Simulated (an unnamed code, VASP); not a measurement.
**One calculation of CaMg2, two programs**

Contents of INCAR:

```
SYSTEM = CaMg2
PREC = Accurate
ENCUT = 520
EDIFF = 1E-7
ISMEAR = -1
SIGMA = 0.1
LREAL = .False.
LASPH = .True.
NELM = 80
ALGO = Normal
ISIF = 2
LWAVE = .False.
LCHARG = .False.
NBANDS = 23
```

Contents of KPOINTS:

```
Automatic mesh
0
Gamma
  4 4 4
  0 0 0
```

Contents of POSCAR:

```
CaMg2
1.0
    6.0045540000      0.0000000000      0.0000000000
   -3.0022770000      5.2000960000      0.0000000000
    0.0000000000      0.0000000000      5.5348020000
Ca Mg
2 4
Direct
    0.3333333333      0.6666666667      0.5000000000
    0.6570514596      0.3141029191      0.5000000000
    0.6915410000      0.0000000000      0.0000000000
    0.0000000000      0.6915410000      0.0000000000
    0.3084590000      0.3084590000      0.0000000000
    0.0000000000      0.0000000000      0.5000000000
```

Input for the unnamed code:

```yaml
crystal:
  lattice:
    - [6.004554, 0.0, 0.0]
    - [-3.002277, 5.200096, 0.0]
    - [0.0, 0.0, 5.534802]
  atoms:
    - { symbol: Ca, position: [0.3333333333333333, 0.6666666666666666, 0.5] }
    - { symbol: Ca, position: [0.6570514595627978, 0.3141029191255956, 0.5] }
    - { symbol: Mg, position: [0.691541, 0.0, 0.0] }
    - { symbol: Mg, position: [0.0, 0.691541, 0.0] }
    - { symbol: Mg, position: [0.308459, 0.308459, 0.0] }
    - { symbol: Mg, position: [0.0, 0.0, 0.5] }
accuracy: medium
kpoints:
  mp_grid:
    grid: [4, 4, 4]
hamiltonian:
  xc: lda
scf:
  mixing:
    algorithm: broyden
    beta: 0.3
  occupations:
    method: fermi_dirac
    width: 0.1
output:
  forces: true
```

Alike in both runs: task single point; functional LDA; k mesh 4 × 4 × 4; occupations fermi-dirac, width 0.1 eV; no spin polarisation.

|  | VASP | unnamed code |
| --- | --- | --- |
| version | VASP 6.6.1 | unnamed code |
| potentials or method | VASP PAW LDA potentials, release 64 (Ca_sv, Mg) | plane waves, PAW |
| plane-wave cutoff (eV) | 520 | 420 |
| valence electrons in the cell | 28 | 60 |

|  | VASP | unnamed code | unnamed code less VASP |
| --- | --- | --- | --- |
| rms of the force components (eV/Å) | 0.088 | 0.087 | -0.0012 |

LDA's correlation is that of Perdew and Zunger in VASP and of Perdew and Wang (1992) in the unnamed code. Atom by atom the forces differ by 0.001 eV/Å (rms over components). VASP's potentials hold 28 valence electrons a cell and the unnamed code's 60, so a difference there can come from the potentials and not from the codes.
